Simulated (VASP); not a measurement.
# Ac2O (P-3m1) in VASP: single point with PBEsol

Aim: the single point of Ac2O with PBEsol.

All numbers are computed with VASP 6.6.1; they aren't measurements. Logs are shortened: lines on timing, memory, paths and dates and some standing lists are left out, and cuts for length are marked.

### Step 1. The cell of the first run

Symmetry: P-3m1, No. 164, trigonal system. The conventional cell has a = 3.876 Å, b = 3.876 Å, c = 6.380 Å, α = 90.00°, β = 90.00°, γ = 120.00°. Ac (site symmetry 3m) has 3 O at 2.66 Å within 3.5 Å. Within 3.5 Å of O (site symmetry -3m) lie 6 Ac at 2.66 Å.

### Step 2. Single point, PBEsol (27.66 Å³/atom)

Contents of INCAR:

```
SYSTEM = Ac2O
  PREC = Accurate
  ENCUT = 520
  EDIFF = 1E-6
  ISMEAR = 0
  SIGMA = 0.05
  LREAL = .False.
  LASPH = .True.
  NELM = 100
  ALGO = Normal
  ISIF = 2
  LWAVE = .False.
  LCHARG = .False.
  GGA = PS
  NBANDS = 21
```

Contents of KPOINTS:

```
regular mesh
0
Gamma
  10 10 6
  0 0 0
```

Contents of POSCAR:

```
Ac2O
1.0
    3.8756358230      0.0000000000      0.0000000000
   -1.9378179115      3.3563990786      0.0000000000
    0.0000000000      0.0000000000      6.3797329071
Ac O
2 1
Direct
    0.3333333333      0.6666666667      0.2264712144
    0.6666666667      0.3333333333      0.7735287856
    0.0000000000      0.0000000000      0.0000000000
```

Potentials or basis: VASP PAW PBE potentials, release 64 (Ac, O).

On the command line:

```sh
> cat potpaw_PBE.64/Ac/POTCAR potpaw_PBE.64/O/POTCAR > POTCAR
> mpirun -np 1 vasp_std > vasp.out
```

OUTCAR:

```text
SYSTEM = Ac2O
   PREC = Accurate
   ENCUT = 520
   EDIFF = 1E-6
   ISMEAR = 0
   LREAL = .False.
   LASPH = .True.
   NELM = 100
   ISIF = 2
   GGA = PS

 ion  position               nearest neighbor table
   1  0.333  0.667  0.226-   3 2.66   3 2.66   3 2.66   2 3.65   2 3.65   2 3.65
   2  0.667  0.333  0.774-   3 2.66   3 2.66   3 2.66   1 3.65   1 3.65   1 3.65
   3  0.000  0.000  0.000-   1 2.66   2 2.66   2 2.66   1 2.66   2 2.66   1 2.66

  LATTYP: Found a hexagonal cell.
 ALAT       =     3.8756358230
 C/A-ratio  =     1.6461125860

  Lattice vectors:

 A1 = (   3.8756358230,   0.0000000000,   0.0000000000)
 A2 = (  -1.9378179115,   3.3563990786,   0.0000000000)
 A3 = (   0.0000000000,   0.0000000000,   6.3797329071)

Analysis of symmetry for initial positions (statically):
=====================================================================
 Subroutine PRICEL returns:
 Original cell was already a primitive cell.

 Routine SETGRP: Setting up the symmetry group for a
 hexagonal supercell.

 Subroutine GETGRP returns: Found 12 space group operations
 (whereof 12 operations were pure point group operations)
 out of a pool of 24 trial point group operations.

The static configuration has the point symmetry D_3d.

Analysis of symmetry for dynamics (positions and initial velocities):
=====================================================================
 Subroutine PRICEL returns:
 Original cell was already a primitive cell.

 Routine SETGRP: Setting up the symmetry group for a
 hexagonal supercell.

 Subroutine GETGRP returns: Found 12 space group operations
 (whereof 12 operations were pure point group operations)
 out of a pool of 24 trial point group operations.

The dynamic configuration has the point symmetry D_3d.

 Subroutine INISYM returns: Found 12 space group operations
 (whereof 12 operations are pure point group operations),
 and found     1 'primitive' translations

----------------------------------------------------------------------------------------

                                     Primitive cell

  volume of cell :      82.9887

  direct lattice vectors                    reciprocal lattice vectors
     3.875635823  0.000000000  0.000000000     0.258022179  0.148969174  0.000000000
    -1.937817912  3.356399079  0.000000000     0.000000000  0.297938349  0.000000000
     0.000000000  0.000000000  6.379732907     0.000000000  0.000000000  0.156746374

  length of vectors
     3.875635823  3.875635823  6.379732907     0.297938349  0.297938349  0.156746374

  position of ions in fractional coordinates (direct lattice)
     0.333333333  0.666666667  0.226471214
     0.666666667  0.333333333  0.773528786
     0.000000000  0.000000000  0.000000000

  ion indices of the primitive-cell ions
   primitive index   ion index
                 1           1
                 2           2
                 3           3

----------------------------------------------------------------------------------------

 KPOINTS: regular mesh

Automatic generation of k-mesh.
 Grid dimensions read from file:
 generate k-points for:   10   10    6

 Generating k-lattice:

  Cartesian coordinates                     Fractional coordinates (reciprocal lattice)
     0.025802218  0.014896917  0.000000000     0.100000000 -0.000000000  0.000000000
     0.000000000  0.029793835  0.000000000     0.000000000  0.100000000  0.000000000
     0.000000000  0.000000000  0.026124396     0.000000000  0.000000000  0.166666667

  Length of vectors
     0.029793835  0.029793835  0.026124396

  Shift w.r.t. Gamma in fractional coordinates (k-lattice)
     0.000000000  0.000000000  0.000000000

 Subroutine IBZKPT returns following result:
 ===========================================

 Found     72 irreducible k-points:

 Following reciprocal coordinates:
            Coordinates               Weight
  0.000000  0.000000  0.000000      1.000000
  0.100000  0.000000  0.000000      6.000000
  0.200000  0.000000  0.000000      6.000000
  0.300000  0.000000  0.000000      6.000000
  0.400000  0.000000  0.000000      6.000000
  0.500000 -0.000000  0.000000      3.000000
[... 16 lines left out ...]
  0.000000  0.400000  0.166667      6.000000
  0.500000 -0.000000  0.166667      6.000000
 [... further k-points ...]
   k-points           NKPTS =     72   k-points in BZ     NKDIM =     72   number of bands    NBANDS=     21
   number of dos      NEDOS =    301   number of ions     NIONS =      3
   total plane-waves  NPLWV =  43200
   dimension x,y,z NGX =    30 NGY =   30 NGZ =   48
   dimension x,y,z NGXF=    60 NGYF=   60 NGZF=   96
   ions per type =               2   1
   NGX,Y,Z   is equivalent  to a cutoff of  12.87, 12.87, 12.51 a.u.
   NGXF,Y,Z  is equivalent  to a cutoff of  25.74, 25.74, 25.02 a.u.
 SYSTEM =  Ac2O
   PREC   = accura    normal or accurate (medium, high low for compatibility)
   ISTART =      0    job   : 0-new  1-cont  2-samecut
   ICHARG =      2    charge: 1-file 2-atom 10-const
   ISPIN  =      1    spin polarized calculation?
   LNONCOLLINEAR =      F non collinear calculations
   LSORBIT =      F    spin-orbit coupling
   LASPH  =      T    aspherical Exc in radial PAW
   ENCUT  =  520.0 eV  38.22 Ry    6.18 a.u.   7.21  7.21 11.86*2*pi/ulx,y,z
   NELM   =    100;   NELMIN=  2; NELMDL= -5     # of ELM steps
   EDIFF  = 0.1E-05   stopping-criterion for ELM
   LREAL  =      F    real-space projection
   EDIFFG = 0.1E-04   stopping-criterion for IOM
   NSW    =      0    number of steps for IOM
   IBRION =     -1    ionic relax: 0-MD 1-quasi-New 2-CG
   NFREE  =      0    steps in history (QN), initial steepest desc. (CG)
   ISIF   =      2    stress and relaxation
   ISYM   =      2    0-nonsym 1-usesym 2-fastsym
   POTIM  = 0.5000    time-step for ionic-motion
   TEBEG  =    0.0;   TEEND  =   0.0 temperature during run
   PSTRESS=    0.0 pullay stress
   NELECT =      28.0000    total number of electrons
   NUPDOWN=      -1.0000    fix difference up-down
   EMIN   =  10.00;   EMAX   =-10.00  energy-range for DOS
   EFERMI =   0.00;   METHOD = LEGACY
   ISMEAR =     0;   SIGMA  =   0.05  broadening in eV -4-tet -1-fermi 0-gaus
   EFERMI_NEDOS =   21; number of points for ismear=-14 and -15
   IALGO  =     38    algorithm
   IMIX   =      4    mixing-type and parameters
     AMIX     =   0.40;   BMIX     =  1.00
     AMIX_MAG =   1.60;   BMIX_MAG =  1.00
  volume/ion in A,a.u.               =      27.66       186.68
  Fermi-wavevector in a.u.,A,eV,Ry     =   1.139693  2.153707 17.672605  1.298900
  Thomas-Fermi vector in A             =   2.276396
   LORBIT       =      0    0 simple, 1 ext, 2 COOP (PROOUT), +10 PAW based schemes
   GGA     = PS    functional components
   LHFCALC =     F    Hartree Fock is set to
   AEXX    =    0.0000 exact exchange contribution
   IVDW    =     0    specifies the selected vdW correction
   LEPSILON=     F    determine dielectric tensor
   LRPA    =     F    only Hartree local field effects (RPA)
 non-spin polarized calculation
 Gauss-broadening in eV      SIGMA  =   0.05
  energy-cutoff  :      520.00
  volume of cell :       82.99
 maximum number of plane-waves:      2256
 NGX is ok and might be reduce to    30
   NGX = 15   NGY = 15   NGZ = 23

 number of electron      27.9999991 magnetization

 Free energy of the ion-electron system (eV)
  ---------------------------------------------------
  ext. energy  EPLUGINS =         0.00000000
  ---------------------------------------------------
  free energy    TOTEN  =       -19.03747582 eV

  energy without entropy =      -19.03349242  energy(sigma->0) =      -19.03548412

 E-fermi :   7.2587     XC(G=0): -10.3255

 val. band max:        7.2536252513   @ k =   0.5000  -0.0000   0.3333
 cond. band min:       7.2618005344   @ k =   0.2000   0.2000   0.3333
 fundamental gap:      0.0081752830
 Fermi energy:         7.2587495695

 k-point     1 :       0.0000    0.0000    0.0000
  band No.  band energies     occupation
      1     -28.0800      2.00000
      2     -27.8966      2.00000
      3     -12.0895      2.00000
      4      -7.8279      2.00000
      5      -7.3040      2.00000
      6      -7.3040      2.00000
[... 13 lines left out ...]
     20      10.2247      0.00000
     21      10.2571      0.00000

 k-point     2 :       0.1000    0.0000    0.0000
  band No.  band energies     occupation
      1     -28.0666      2.00000
      2     -27.8913      2.00000
      3     -12.0931      2.00000
      4      -7.9487      2.00000
      5      -7.4646      2.00000
      6      -7.3737      2.00000
[... 13 lines left out ...]
     20      10.2461      0.00000
     21      10.6090      0.00000

 k-point     3 :       0.2000    0.0000    0.0000
  band No.  band energies     occupation
      1     -28.0304      2.00000
      2     -27.8783      2.00000
      3     -12.1121      2.00000
      4      -8.1973      2.00000
      5      -7.7438      2.00000
      6      -7.5234      2.00000
[... 13 lines left out ...]
     20      10.5545      0.00000
     21      11.1096      0.00000

 k-point     4 :       0.3000    0.0000    0.0000
  band No.  band energies     occupation
      1     -27.9823      2.00000
      2     -27.8650      2.00000
      3     -12.1557      2.00000
      4      -8.4273      2.00000
      5      -7.9668      2.00000
      6      -7.6804      2.00000
[... 13 lines left out ...]
     20      10.8304      0.00000
     21      11.0069      0.00000

 k-point     5 :       0.4000    0.0000    0.0000
  band No.  band energies     occupation
      1     -27.9377      2.00000
      2     -27.8595      2.00000
      3     -12.2085      2.00000
      4      -8.5872      2.00000
      5      -8.0255      2.00000
      6      -7.7952      2.00000
[... 13 lines left out ...]
     20      11.3403      0.00000
     21      11.3575      0.00000

 k-point     6 :       0.5000   -0.0000    0.0000
  band No.  band energies     occupation
      1     -27.9172      2.00000
      2     -27.8607      2.00000
      3     -12.2327      2.00000
      4      -8.6476      2.00000
      5      -7.9834      2.00000
      6      -7.8370      2.00000
[... 13 lines left out ...]
     20      11.1272      0.00000
     21      11.5792      0.00000

 k-point     7 :       0.1000    0.1000    0.0000
  band No.  band energies     occupation
      1     -28.0418      2.00000
      2     -27.8821      2.00000
      3     -12.1045      2.00000
      4      -8.1061      2.00000
      5      -7.7535      2.00000
      6      -7.3831      2.00000
[... 13 lines left out ...]
     20      10.5608      0.00000
     21      10.6924      0.00000
[... 291 lines left out ...]
      1     -27.9782      2.00000
      2     -27.8692      2.00000
      3     -12.1510      2.00000
      4      -8.5291      2.00000
      5      -7.8718      2.00000
      6      -7.6682      2.00000
[... 13 lines left out ...]
     20      10.6636      0.00000
     21      11.0921      0.00000

 k-point    21 :       0.0000    0.3000    0.1667
  band No.  band energies     occupation
      1     -27.9784      2.00000
      2     -27.8691      2.00000
      3     -12.1611      2.00000
      4      -8.3042      2.00000
      5      -8.0093      2.00000
      6      -7.6609      2.00000
[... 13 lines left out ...]
     20      10.8711      0.00000
     21      11.0682      0.00000

 k-point    22 :       0.4000    0.0000    0.1667
  band No.  band energies     occupation
      1     -27.9348      2.00000
      2     -27.8624      2.00000
      3     -12.2059      2.00000
      4      -8.6922      2.00000
      5      -7.9622      2.00000
      6      -7.7797      2.00000
[... 13 lines left out ...]
     20      11.1845      0.00000
     21      11.4395      0.00000

 k-point    23 :       0.0000    0.4000    0.1667
  band No.  band energies     occupation
      1     -27.9351      2.00000
      2     -27.8621      2.00000
      3     -12.2145      2.00000
      4      -8.5638      2.00000
      5      -7.9797      2.00000
      6      -7.7761      2.00000
[... 13 lines left out ...]
     20      11.3529      0.00000
     21      11.4627      0.00000

 k-point    24 :       0.5000   -0.0000    0.1667
  band No.  band energies     occupation
      1     -27.9152      2.00000
      2     -27.8627      2.00000
      3     -12.2346      2.00000
      4      -8.7037      2.00000
      5      -7.9438      2.00000
      6      -7.8192      2.00000
[... 13 lines left out ...]
     20      11.3519      0.00000
     21      11.5760      0.00000

 [... further k-points ...]

------------------------ aborting loop because EDIFF is reached ----------------------------------------

  FORCE on cell =-STRESS in cart. coord.  units (eV):
  Direction    XX          YY          ZZ          XY          YZ          ZX
  --------------------------------------------------------------------------------------
  -------------------------------------------------------------------------------------
  Total        0.5283778      0.5283778      0.5247359      0.0000000      0.0000000      0.0000000
  in kB       10.2008445     10.2008445     10.1305337      0.0000000      0.0000000      0.0000000
  external PRESSURE =      10.1774076 kB  Pullay stress =       0.0000000 kB

 VOLUME and BASIS-vectors are now :
 -----------------------------------------------------------------------------
  energy-cutoff  :      520.00
  volume of cell :       82.99
      direct lattice vectors                 reciprocal lattice vectors
     3.875635823  0.000000000  0.000000000     0.258022179  0.148969174  0.000000000
    -1.937817912  3.356399079  0.000000000     0.000000000  0.297938349  0.000000000
     0.000000000  0.000000000  6.379732907     0.000000000  0.000000000  0.156746374

 POSITION                                       TOTAL-FORCE (eV/Angst)
 -----------------------------------------------------------------------------------
     -0.00000      2.23760      1.44483         0.000000     -0.000000      0.011143
      1.93782      1.11880      4.93491        -0.000000      0.000000     -0.011143
      0.00000      0.00000      0.00000         0.000000      0.000000      0.000000
 -----------------------------------------------------------------------------------
    total drift:                               -0.000000      0.000000     -0.000000

  FREE ENERGIE OF THE ION-ELECTRON SYSTEM (eV)
  ---------------------------------------------------
  free  energy   TOTEN  =       -19.0374758204 eV

  energy  without entropy=      -19.0334924182  energy(sigma->0) =      -19.03548412
```

It took 3.1 min on 1 thread of Intel Xeon 6975P-C (Granite Rapids), shared host; peak memory 0.29 GiB.

Results:

```
Free energy            : -19.0375 eV
Pressure               : 1.0 GPa
Largest force          : 0.011 eV/Å
Band gap on the k mesh : zero (bands 14 and 15 overlap by 0.87 eV)
```

Forces in eV/Å, atoms in the order of the input:
```
Ac   0.000  0.000  0.011
Ac   0.000  0.000 -0.011
O    0.000  0.000  0.000
```

Levels at points of the mesh, in eV from the Fermi level:
```tsv
k point	band 10	band 11	band 12	band 13	band 14	band 15	band 16	band 17	band 18	band 19
(0.00, 0.00, 0.00)	-5.50	-4.99	-4.99	-2.97	-0.40	1.44	1.80	1.80	2.72	2.72
(0.50, 0.00, 0.00)	-5.10	-4.63	-4.16	-1.47	0.08	0.10	2.06	2.48	2.76	3.73
(0.00, 0.00, 0.50)	-5.59	-5.01	-5.01	-1.26	-1.04	0.55	1.41	1.41	2.19	3.29
(0.50, 0.00, 0.50)	-5.00	-4.56	-4.42	-0.85	-0.40	-0.38	0.82	3.15	3.20	3.52
```

Caveat: the PAW data sets were made with another functional, which shifts forces and pressure a little; spin-orbit coupling is left out, which moves the levels of the heavy elements.
